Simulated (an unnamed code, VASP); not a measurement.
**Two plane-wave programs on Cu**

```
Cu
1.0
     1.15754   -3.97638    0.00000
     1.15754    3.97638    0.00000
     0.00000    0.00000    2.47550
Cu
2
Direct
  0.13387 0.86613 0.25000
  0.86613 0.13387 0.75000
```

Change from the starting cell: strain -0.0500 x Voigt [1, 0, 0, 0, 0, 0], atoms carried along.

Alike in both runs: task single point; functional PBEsol; k mesh 20 × 20 × 20; occupations gaussian, width 0.15 eV; no spin polarisation.

|  | VASP | unnamed code |
| --- | --- | --- |
| version | VASP 6.6.1 | unnamed code |
| potentials or method | VASP PAW PBE potentials, release 64 (Cu_sv_GW) | scalar-relativistic, plane waves, PAW |
| plane-wave cutoff (eV) | 820 | 420 |
| valence electrons in the cell | 38 | 38 |

```csv
,VASP,unnamed code,unnamed code less VASP
gap on the k mesh at the Fermi level (eV),none,none,-
pressure (GPa),5.5,7.3,+1.77
"traceless stress, the component that is largest in VASP (GPa)",11.49,11.42,-0.079
rms of the force components (eV/Å),0.108,0.112,+0.0031
```

VASP's potentials were made for PBE, not for PBEsol. Atom by atom the forces differ by 0.003 eV/Å (rms over components). A gap of «none» marks a metal or a gap that the smearing closes.

How long it took:

|  | VASP | unnamed code |
| --- | --- | --- |
| wall time | not given | 62 s |
| run on | 1 core | 1 thread |
| processor | Intel Xeon Platinum 8259CL (Skylake/Cascade Lake) | Intel Xeon at 2.5 GHz (Skylake/Cascade Lake) |
| launch command | `mpirun -np 1 vasp_std > vasp.out` | `dft run input.yaml --threads 1 --pin off --max-ram 2560MiB --backend cpu --events-out ev --progress --plain --runs-dir out` |

Each run was timed once on a host shared with other jobs, which can slow it. A run may also have computed things that aren't shown. The unnamed code was a development build. These times show the scale of the cost.
